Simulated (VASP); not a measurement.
# CsCl (Pm-3m) in VASP: further runs, part 2 of 2

VASP 6.6.1.

## (4) Single point, HSE06

This run uses another cell than the first one, of 35.48 Å³/atom.

Input file POSCAR:

```
CsCl
1.0
    4.1399691800      0.0000000000      0.0000000000
    0.0000000000      4.1399691800      0.0000000000
    0.0000000000      0.0000000000      4.1399691800
Cs Cl
1 1
Direct
    0.0000000000      0.0000000000      0.0000000000
    0.5000000000      0.5000000000      0.5000000000
```

Input file INCAR.step1:

```
PREC = Accurate
ENCUT = 400
EDIFF = 1E-5
ISMEAR = -1
SIGMA = 0.02
LREAL = False
LASPH = True
NELM = 120
ALGO = Normal
ISIF = 2
LWAVE = True
LCHARG = False
GGA = PE
NBANDS = 15
GGA_COMPAT = False
```

Input file INCAR.step2:

```
PREC = Accurate
ENCUT = 400
EDIFF = 1E-6
ISMEAR = -1
SIGMA = 0.02
LREAL = False
LASPH = True
NELM = 120
ALGO = Normal
ISIF = 2
LWAVE = False
LCHARG = False
GGA = PE
LHFCALC = True
HFSCREEN = 0.2079
PRECFOCK = Normal
ISTART = 1
NBANDS = 15
GGA_COMPAT = False
```

Input file KPOINTS:

```
regular mesh
0
Gamma
  6 6 6
```

The run is started by

```bash
> cat potpaw_PBE.64/Cs_sv/POTCAR potpaw_PBE.64/Cl/POTCAR > POTCAR
> cp INCAR.step1 INCAR
> mpirun -np 1 vasp_std > vasp.out
> cp INCAR.step2 INCAR
> mpirun -np 1 vasp_std > vasp.out
```

Run time: 33 min. Hardware: 1 thread of Intel Xeon Platinum 8259CL at 2.50GHz (Skylake/Cascade Lake), shared host; peak memory 0.28 GiB.

It converged, with:

* Free energy: -7.6263 eV
* Pressure: 0.4 GPa
* Band gap on the k mesh: 6.52 eV

Levels at points of the mesh, in eV from the valence-band top:
| k point | band 5 | band 6 | band 7 | band 8 | band 9 | band 10 | band 11 | band 12 |
| --- | --- | --- | --- | --- | --- | --- | --- | --- |
| (0.00, 0.00, 0.00) | -6.09 | 0.00 | 0.00 | 0.00 | 6.52 | 6.68 | 6.68 | 11.55 |
| (0.50, 0.00, 0.00) | -5.93 | -1.20 | -0.24 | -0.24 | 7.76 | 8.96 | 10.19 | 10.61 |
| (0.50, 0.50, 0.00) | -5.85 | -0.45 | -0.45 | -0.06 | 7.25 | 7.33 | 9.38 | 9.38 |
| (0.50, 0.50, 0.50) | -6.62 | -1.12 | -1.12 | -1.12 | 9.91 | 9.91 | 9.91 | 11.88 |

Caveat: the PAW data sets were made with another functional, which shifts forces and pressure a little; spin-orbit coupling is left out, which moves the levels of the heavy elements. A k mesh can miss the band edges.

## (5) Relaxation of the atoms, r2SCAN

This run uses another cell than the first one, of 34.77 Å³/atom.

Input file POSCAR:

```
CsCl
1.0
    4.1121833100      0.0000000000      0.0000000000
    0.0000000000      4.1121833100      0.0000000000
    0.0000000000      0.0000000000      4.1121833100
Cs Cl
1 1
Direct
    0.0000000000      0.0000000000      0.0000000000
    0.5000000000      0.5000000000      0.5000000000
```

Input file INCAR.step1:

```
ALGO = Normal
EDIFF = 1E-5
EDIFFG = -0.01
ENCUT = 500
GGA = PE
GGA_COMPAT = F
IBRION = 2
ISMEAR = -1
LASPH = T
LCHARG = F
LREAL = F
LWAVE = T
NELM = 120
NELMIN = 4
NSW = 100
PREC = Accurate
SIGMA = 0.02
```

Input file INCAR.step2:

```
ALGO = Normal
EDIFF = 1E-7
EDIFFG = -0.01
ENCUT = 500
GGA_COMPAT = F
IBRION = 2
ISIF = 2
ISMEAR = -1
ISTART = 1
LASPH = T
LCHARG = F
LMIXTAU = T
LREAL = F
LWAVE = F
METAGGA = R2SCAN
NELM = 120
NELMIN = 4
NSW = 50
PREC = Accurate
SIGMA = 0.02
```

Input file KPOINTS:

```
k-points
0
Gamma
  8 8 8
```

The run is started by

```bash
> cat potpaw_PBE.64/Cs_sv/POTCAR potpaw_PBE.64/Cl/POTCAR > POTCAR
> cp INCAR.step1 INCAR
> mpirun -np 1 vasp_std > vasp.out
> cp INCAR.step2 INCAR
> mpirun -np 1 vasp_std > vasp.out
```

Wall time 47 s (1 thread of AMD EPYC 9R45 (Zen 5), shared host); peak memory 0.15 GiB.

The run converged. Its results:

```
Free energy             : -35.5222 eV
Pressure after relaxing : 0.4 GPa
Band gap on the k mesh  : 5.89 eV
```

Final structure:
```yaml
crystal:
  lattice:
    - [4.11218, 0.00000, 0.00000]
    - [0.00000, 4.11218, 0.00000]
    - [0.00000, 0.00000, 4.11218]
  atoms:
    - { symbol: Cs, position: [0.00000, 0.00000, 0.00000] }
    - { symbol: Cl, position: [0.50000, 0.50000, 0.50000] }
```

Levels at points of the mesh, in eV from the valence-band top:
```
           k point  band 5  band 6  band 7  band 8  band 9  band 10  band 11  band 12
(0.00, 0.00, 0.00)   -5.98    0.00    0.00    0.00    5.89     5.89     6.10    10.77
(0.50, 0.00, 0.00)   -5.83   -1.17   -0.24   -0.24    6.95     8.35     9.71     9.89
(0.50, 0.50, 0.00)   -5.74   -0.44   -0.44   -0.07    6.57     6.66     8.65     8.65
(0.50, 0.50, 0.50)   -6.53   -1.12   -1.12   -1.12    9.22     9.22     9.22    11.37
```

Caveat: the relaxation stopped at its first step, so nothing moved; the PAW data sets were made with another functional, which shifts forces and pressure a little; spin-orbit coupling is left out, which moves the levels of the heavy elements. r2SCAN opens gaps a little over a GGA but as a rule still falls short of measured ones.

## (6) Relaxation of the atoms, r2SCAN

This run uses another cell than the first one, of 35.48 Å³/atom.

Input file POSCAR:

```
CsCl
1.0
    4.1399691800      0.0000000000      0.0000000000
    0.0000000000      4.1399691800      0.0000000000
    0.0000000000      0.0000000000      4.1399691800
Cs Cl
1 1
Direct
    0.0000000000      0.0000000000      0.0000000000
    0.5000000000      0.5000000000      0.5000000000
```

Input file INCAR.step1:

```
PREC     = Accurate       # precision mode
ENCUT    = 500            # plane-wave cutoff, eV
ISMEAR   = -1             # smearing method
SIGMA    = 0.02           # smearing width, eV
LREAL    = F              # projectors in reciprocal space
LASPH    = T              # aspherical terms in the spheres
NELM     = 120            # most SCF steps
GGA      = PE             # functional
ALGO     = Normal         # electronic algorithm
EDIFF    = 1E-5           # SCF threshold, eV
LWAVE    = T              # write WAVECAR
LCHARG   = F              # write CHGCAR
GGA_COMPAT= F            
IBRION   = 2              # ionic algorithm
EDIFFG   = -0.01          # ionic threshold
NELMIN   = 4            
NSW      = 100            # ionic steps
```

Input file INCAR.step2:

```
PREC     = Accurate       # precision mode
ENCUT    = 500            # plane-wave cutoff, eV
EDIFF    = 1E-7           # SCF threshold, eV
ISMEAR   = -1             # smearing method
SIGMA    = 0.02           # smearing width, eV
LREAL    = F              # projectors in reciprocal space
LASPH    = T              # aspherical terms in the spheres
NELM     = 120            # most SCF steps
ALGO     = Normal         # electronic algorithm
ISIF     = 2              # what is computed and relaxed
LWAVE    = F              # write WAVECAR
LCHARG   = F              # write CHGCAR
METAGGA  = R2SCAN         # meta-GGA
LMIXTAU  = T            
IBRION   = 2              # ionic algorithm
NSW      = 50             # ionic steps
EDIFFG   = -0.01          # ionic threshold
ISTART   = 1            
GGA_COMPAT= F            
NELMIN   = 4
```

Input file KPOINTS:

```
regular mesh
0
Gamma
  8 8 8
```

Potentials or basis: VASP PAW PBE potentials, release 64 (Cs_sv, Cl).

The run is started by

```bash
> cat potpaw_PBE.64/Cs_sv/POTCAR potpaw_PBE.64/Cl/POTCAR > POTCAR
> cp INCAR.step1 INCAR
> mpirun -np 1 vasp_std > vasp.out
> cp INCAR.step2 INCAR
> mpirun -np 1 vasp_std > vasp.out
```

It took 49 s on 1 thread of AMD EPYC 9R45 (Zen 5), shared host; peak memory 0.15 GiB.

It converged, with:

| Item | Value |
| --- | --- |
| Free energy | -35.5246 eV |
| Pressure after relaxing | 0.0 GPa |
| Band gap on the k mesh | 5.91 eV |

Final structure:
```yaml
crystal:
  lattice:
    - [4.13997, 0.00000, 0.00000]
    - [0.00000, 4.13997, 0.00000]
    - [0.00000, 0.00000, 4.13997]
  atoms:
    - { symbol: Cs, position: [0.00000, 0.00000, 0.00000] }
    - { symbol: Cl, position: [0.50000, 0.50000, 0.50000] }
```

Levels at points of the mesh, in eV from the valence-band top:
| k point | band 5 | band 6 | band 7 | band 8 | band 9 | band 10 | band 11 | band 12 |
| --- | --- | --- | --- | --- | --- | --- | --- | --- |
| (0.00, 0.00, 0.00) | -6.02 | 0.00 | 0.00 | 0.00 | 5.91 | 5.91 | 6.00 | 10.70 |
| (0.50, 0.00, 0.00) | -5.88 | -1.13 | -0.23 | -0.23 | 6.94 | 8.25 | 9.57 | 9.89 |
| (0.50, 0.50, 0.00) | -5.80 | -0.43 | -0.43 | -0.05 | 6.55 | 6.64 | 8.62 | 8.62 |
| (0.50, 0.50, 0.50) | -6.54 | -1.07 | -1.07 | -1.07 | 9.13 | 9.13 | 9.13 | 11.24 |

Caveat: the relaxation stopped at its first step, so nothing moved; the PAW data sets were made with another functional, which shifts forces and pressure a little; spin-orbit coupling is left out, which moves the levels of the heavy elements.

## (7) The runs side by side

```csv
task,level,cell,k mesh,cutoff (eV),grid for exact exchange (PRECFOCK),share of exact exchange,screening parameter,gap on the mesh (eV),pressure (GPa)
relaxation of the atoms,r2SCAN,"atoms relaxed from a = 4.055 Å, 2 atoms",8 × 8 × 8,500,-,-,-,5.84,1.4
relaxation of the atoms,r2SCAN,"atoms relaxed from a = 4.084 Å, 2 atoms",8 × 8 × 8,500,-,-,-,5.87,0.9
single point,HSE06,"a = 4.140 Å, 2 atoms",6 × 6 × 6,400,Normal,0.25,0.2079 1/Å,6.52,0.4
relaxation of the atoms,r2SCAN,"atoms relaxed from a = 4.112 Å, 2 atoms",8 × 8 × 8,500,-,-,-,5.89,0.4
relaxation of the atoms,r2SCAN,"atoms relaxed from a = 4.140 Å, 2 atoms",8 × 8 × 8,500,-,-,-,5.91,0.0
```

Alike in all rows: potentials or basis VASP PAW PBE potentials, release 64 (Cs_sv, Cl); no spin polarisation; smearing fermi-dirac 0.02 eV.

Caveats: the PAW data sets were made with another functional, which shifts forces and pressure a little; spin-orbit coupling is left out, which moves the levels of the heavy elements; the relaxation stopped at its first step, so nothing moved (at least some runs).

Total energies depend on the potentials used, so only differences within one code and one set of settings carry meaning.
